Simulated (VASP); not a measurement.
Crystal: LiNbO3.

```xyz
5
Lattice="3.9332 0.0000 0.0000 0.0000 3.9332 0.0000 0.0000 0.0000 3.9332" Properties=species:S:1:pos:R:3 pbc="T T T"
Li    0.0000    0.0000    0.0000
Nb    1.9666    1.9666    1.9666
O     1.9666    1.9666    0.0000
O     1.9666    0.0000    1.9666
O     0.0000    1.9666    1.9666
```

Base run:

| Item | Value |
| --- | --- |
| Program | VASP 6.6.1 |
| Functional | PBE |
| Potentials or basis | VASP PAW PBE potentials, release 64 (Li_sv, Nb_sv, O) |
| Cutoff | 750 eV |
| k mesh | 4 × 4 × 4 |
| Occupations | gaussian, width 0.01 eV |
| Spin | no spin polarisation |

Its results: band gap on the k mesh 1.70 eV (least direct gap 2.49 eV); pressure 2.9 GPa.

The run is repeated on the same cell with these changes: functional from PBE to r2SCAN; cutoff from 750 eV to 830 eV. What comes out?

Band gap on the k mesh 2.09 eV (least direct gap 2.94 eV); pressure -0.2 GPa.

Caveats: the PAW data sets were made with another functional, which shifts forces and pressure a little (at least some runs).

A k mesh can miss the band edges.

Wall time of the runs with 5 atoms in the input: PBE single point, 16 s; r2SCAN single point, 77 s. They ran on one MPI rank of Intel Xeon Platinum 8488C (Sapphire Rapids). Launch command: `mpirun -np 1 vasp_std > vasp.out`. The times give a sense of scale, and aren't a controlled comparison. The hosts were shared with other jobs, which can slow a run.
